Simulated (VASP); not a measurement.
Wanted: the native input for a VASP 6.6.1 run.

* Task: single point
* Functional: r2SCAN
* Dispersion: rVV10
* Potentials or basis: VASP PAW PBE potentials, release 64 (Lu, Sb, As)
* Cutoff: 660 eV
* k mesh: 6 × 6 × 6
* Occupations: fermi-dirac, width 0.03 eV
* Spin: no spin polarisation
* Dipole correction: no
* Further INCAR settings: ALGO = Normal; EDIFF = 1e-06; NBANDS = 60

The system is Lu3SbAs4.

```xyz
8
Lattice="5.7082 0.0000 0.0000 0.0000 5.7082 0.0000 0.0000 0.0000 5.7082" Properties=species:S:1:pos:R:3 pbc="T T T"
Lu    0.0000    2.8541    2.8541
Lu    2.8541    0.0000    2.8541
Lu    2.8541    2.8541    0.0000
Sb    0.0000    0.0000    0.0000
As    2.8541    2.8541    2.8541
As    2.8541    0.0000    0.0000
As    0.0000    0.0000    2.8541
As    0.0000    2.8541    0.0000
```

These files were run (other wordings do the same):

POSCAR

```
Lu3SbAs4
1.0
    5.7081538544      0.0000000000      0.0000000000
    0.0000000000      5.7081538544      0.0000000000
    0.0000000000      0.0000000000      5.7081538544
Lu Sb As
3 1 4
Direct
    0.0000000000      0.5000000000      0.5000000000
    0.5000000000      0.0000000000      0.5000000000
    0.5000000000      0.5000000000      0.0000000000
    0.0000000000      0.0000000000      0.0000000000
    0.5000000000      0.5000000000      0.5000000000
    0.5000000000      0.0000000000      0.0000000000
    0.0000000000      0.0000000000      0.5000000000
    0.0000000000      0.5000000000      0.0000000000
```

INCAR.step1

```
SYSTEM = Lu3SbAs4
  ALGO = Normal
  EDIFF = 1E-5
  ENCUT = 660
  GGA = PE
  GGA_COMPAT = .False.
  ISMEAR = -1
  LASPH = .True.
  LCHARG = .False.
  LREAL = .False.
  LWAVE = .True.
  NBANDS = 60
  NELM = 120
  PREC = Accurate
  SIGMA = 0.03
```

INCAR.step2

```
SYSTEM = Lu3SbAs4
  ALGO = Normal
  BPARAM = 11.95
  CPARAM = 0.0093
  EDIFF = 1E-6
  ENCUT = 660
  GGA_COMPAT = .False.
  ISIF = 2
  ISMEAR = -1
  ISTART = 1
  IVDW_NL = 2
  LASPH = .True.
  LCHARG = .False.
  LMIXTAU = .True.
  LREAL = .False.
  LUSE_VDW = .True.
  LWAVE = .False.
  METAGGA = R2SCAN
  NBANDS = 60
  NELM = 120
  PREC = Accurate
  SIGMA = 0.03
```

KPOINTS

```
k-points
0
Gamma
  6 6 6
  0 0 0
```

Potentials or basis: VASP PAW PBE potentials, release 64 (Lu, Sb, As).

Run with:

```sh
$ cat potpaw_PBE.64/Lu/POTCAR potpaw_PBE.64/Sb/POTCAR potpaw_PBE.64/As/POTCAR > POTCAR
$ cp INCAR.step1 INCAR
$ mpirun -np 1 vasp_std > vasp.out
$ cp INCAR.step2 INCAR
$ mpirun -np 1 vasp_std > vasp.out
```

It gave:

| Quantity | Value |
| --- | --- |
| Pressure | 0.5 GPa |
| Band gap on the k mesh | zero (bands 50 and 51 overlap by 0.08 eV) |

Caveat: semilocal functionals underestimate gaps, and a narrow one can read as zero; the PAW data sets were made with another functional, which shifts forces and pressure a little; spin-orbit coupling is left out, which moves the levels of the heavy elements.

Run time: 21 min on 1 thread of Intel(R) Xeon(R) Platinum 8488C (Sapphire Rapids), on a shared host, peak memory 0.94 GiB.
